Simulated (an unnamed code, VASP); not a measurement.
## Two plane-wave programs on Hg

The input INCAR:

```
SYSTEM = Hg
  PREC = Accurate
  ENCUT = 520
  EDIFF = 1E-6
  ISMEAR = -1
  SIGMA = 0.1
  LREAL = .FALSE.
  LASPH = .TRUE.
  NELM = 60
  ALGO = Normal
  ISIF = 2
  LWAVE = .FALSE.
  LCHARG = .FALSE.
  GGA = PS
  NBANDS = 12
```

KPOINTS

```
Automatic mesh
0
G
  18 18 18
  0 0 0
```

File POSCAR:

```
Hg
1.0
    1.7484750480      1.0094825396      2.1658115019
   -1.7484750480      1.0094825396      2.1658115019
    0.0000000000     -2.0189650793      2.1658115018
Hg
1
Direct
    0.0000000000      1.0000000000      1.0000000000
```

Input for the unnamed code:

```yaml
crystal:
  lattice:
    - [1.7484750638, 1.0094825487, 2.165811493]
    - [-1.7484750638, 1.0094825487, 2.165811493]
    - [0.0, -2.0189650975, 2.165811493]
  atoms:
    - { symbol: Hg, position: [0.0, 0.0, 0.0] }
hamiltonian:
  xc: pbesol
  pseudopotentials:
    kind: paw
    paw:
      Hg: "pseudopotentials/Hg.paw"
basis:
  ecutwfc: 420
  fft_grid_basis: typed
kpoints:
  mp_grid: { grid: [18, 18, 18], shift: [0, 0, 0] }
magnetization:
  spin_polarized: false
scf:
  occupations: { method: fermi_dirac, width: 0.1 }
output:
  stress: true
```

Alike in both runs: task single point; functional PBEsol; k mesh 18 × 18 × 18; occupations fermi-dirac, width 0.1 eV; no spin polarisation.

|  | VASP | unnamed code |
| --- | --- | --- |
| version | VASP 6.6.1 | unnamed code |
| potentials or method | VASP PAW PBE potentials, release 64 (Hg) | plane waves (420 eV) with PAW, scalar-relativistic |
| plane-wave cutoff (eV) | 520 | 420 |
| valence electrons in the cell | 12 | 20 |

```csv
,VASP,unnamed code,unnamed code less VASP
pressure (GPa),2.5,2.0,-0.52
"traceless stress, the component that is largest in VASP (GPa)",0.55,0.34,-0.210
```

VASP's potentials were made for PBE, not for PBEsol, and the unnamed code warns of the same on its side. With one functional, cell and mesh, what is left measures potentials, basis and numerics. VASP's potentials hold 12 valence electrons a cell and the unnamed code's 20, so a difference there can come from the potentials and not from the codes.

Neither program's run includes spin-orbit coupling.
